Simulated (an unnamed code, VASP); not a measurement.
**K3TeH in VASP and in the unnamed code**

```
CELL_PARAMETERS angstrom
5.38882 0.00000 0.00000
0.00000 5.38882 0.00000
0.00000 0.00000 5.38882
ATOMIC_POSITIONS crystal
K 0.00000 0.50000 0.50000
K 0.50000 0.00000 0.50000
K 0.50000 0.50000 0.00000
Te 0.00000 0.00000 0.00000
H 0.50000 0.50000 0.50000
```

Change from the starting cell: species swapped into the TmBPd3 type (Pm-3m, No. 221).

Alike in both runs: functional PBE; k mesh 6 × 6 × 6; occupations gaussian, width 0.02 eV; no spin polarisation.

The unnamed code relaxed the structure, and its values are those at the end. VASP's run is a single point on that final structure, the one shown.

|  | VASP | unnamed code |
| --- | --- | --- |
| version | VASP 6.6.1 | unnamed code |
| potentials or method | VASP PAW PBE potentials, release 64 (K_sv, Te, H) | scalar-relativistic, plane waves, PAW |
| plane-wave cutoff (eV) | 520 | 420 |
| valence electrons in the cell | 34 | 44 |

|  | VASP | unnamed code | unnamed code less VASP |
| --- | --- | --- | --- |
| gap on the k mesh at the Fermi level (eV) | 2.99 | 2.99 | +0.003 |
| least direct gap on the mesh (eV) | 3.04 | 3.05 | +0.002 |
| pressure (GPa) | 0.0 | 0.0 | -0.02 |

VASP's potentials hold 34 valence electrons a cell and the unnamed code's 44, so a difference there can come from the potentials and not from the codes.

Neither program's run includes spin-orbit coupling.

How long it took:

- unnamed code: 26 s of wall time on 1 thread of an Arm Neoverse V1, started by `dft run input.yaml --threads 1 --pin off --max-ram 2560MiB --backend cpu --events-out ev --progress --plain --runs-dir out`.

Each run was timed once on a shared host, so it is rough. The unnamed code's time covers its whole relaxation, of 5 steps. The unnamed code was a development build.
